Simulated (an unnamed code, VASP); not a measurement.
Re in VASP and in the unnamed code

INCAR

```
PREC = Accurate
ENCUT = 600
EDIFF = 1E-6
ISMEAR = 0
SIGMA = 0.1
LREAL = False
LASPH = True
NELM = 60
ALGO = Fast
ISIF = 3
LWAVE = False
LCHARG = False
GGA = PS
IBRION = 2
NSW = 100
EDIFFG = -0.01
```

KPOINTS

```
Automatic mesh
0
Gamma
  24 24 22
```

File POSCAR:

```
Re
1.0
    2.7455139773      0.0000000000      0.0000000000
   -1.3727569887      2.3776848508      0.0000000000
    0.0000000000      0.0000000000      2.4381069124
Re
1
Direct
    0.0000000000      0.0000000000      0.0000000000
```

Input for the unnamed code:

```yaml
crystal:
  lattice:
    - [2.7455139773, 0.0, 0.0]
    - [-1.3727569887, 2.3776848508, 0.0]
    - [0.0, 0.0, 2.4381069124]
  atoms:
    - { symbol: Re, position: [0.0, 0.0, 0.0] }
basis:
  ecutwfc: 420
kpoints:
  mp_grid: { grid: [24, 24, 22] }
hamiltonian:
  xc: pbesol
scf:
  occupations: { method: gaussian, width: 0.1 }
output:
  forces: true
  stress: true
  eigenvalues: true
relax:
  adjacent_minimum: "off"
  f_tol: 0.01
  max_steps: 80
  cell: { stress_tol: 0.05 }
```

Alike in both runs: task relaxation of cell and atoms; functional PBEsol; k mesh 24 × 24 × 22; occupations gaussian, width 0.1 eV; no spin polarisation.

```csv
,VASP,unnamed code
version,VASP 6.6.1,unnamed code
potentials or method,"VASP PAW PBE potentials, release 64 (Re)","scalar-relativistic, plane waves, PAW"
plane-wave cutoff (eV),600,420
valence electrons in the cell,7,15
```

```tsv
	VASP	unnamed code	unnamed code less VASP
gap on the k mesh at the Fermi level, each at its own relaxed structure (eV)	none	none	-
relaxed volume (Å³/atom)	15.80	15.82	+0.021
relaxed length of the cell vector where the two differ most in proportion (Å)	2.431	2.440	+0.0085
```

VASP's potentials were made for PBE, not for PBEsol. A gap of «none» marks a metal or a gap that the smearing closes. VASP's potentials hold 7 valence electrons a cell and the unnamed code's 15, so a difference there can come from the potentials and not from the codes.

Spin-orbit coupling is off throughout.
